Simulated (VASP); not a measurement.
**BP: single point with PBE**

The system is BP.

```xyz
2
Lattice="0.0721 2.2497 2.2497 2.2497 0.0721 2.2497 2.2497 2.2497 0.0721" Properties=species:S:1:pos:R:3 pbc="T T T"
B     0.0068    0.0068    0.0068
P     1.1360    1.1360    1.1360
```

This cell differs from its parent crystal: epitaxial 111 strain -4.0%.

```json
{
  "Program": "VASP 6.6.1",
  "Task": "single point",
  "Functional": "PBE",
  "Potentials or basis": "VASP PAW PBE potentials, release 64 (B, P)",
  "Cutoff": "520 eV",
  "k mesh": "10 × 10 × 10",
  "Occupations": "fermi-dirac, width 0.02 eV",
  "Spin": "no spin polarisation"
}
```

The pressure is 15.4 GPa. The largest force is 0.033 eV/Å and the band gap on the k mesh is 0.78 eV, indirect (least direct gap 2.68 eV).

Forces on the atoms (eV/Å):
```
B    0.019  0.019  0.019
P   -0.019 -0.019 -0.019
```

Stress tensor (GPa, compression positive):
```
15.38 -6.98 -6.98
-6.98 15.38 -6.98
-6.98 -6.98 15.38
```

Levels at points of the mesh, in eV from the valence-band top:
```csv
k point,band 2,band 3,band 4,band 5,band 6,band 7
"(0.00, 0.00, 0.00)",-0.56,0.00,0.00,2.68,3.63,3.63
"(0.50, 0.00, 0.00)",-9.75,-2.26,-2.03,3.70,4.37,4.71
"(0.50, 0.50, 0.00)",-9.16,-4.84,-4.27,0.78,1.62,12.44
"(0.50, 0.50, 0.50)",-9.84,-1.65,-1.65,4.76,4.89,4.89
```

It took 30 s on 1 thread of Intel Xeon 8259CL, on a shared host, peak memory 0.15 GiB.

Caveat: the cell differs from its parent crystal (epitaxial 111 strain -4.0%). A k mesh can miss the band edges.
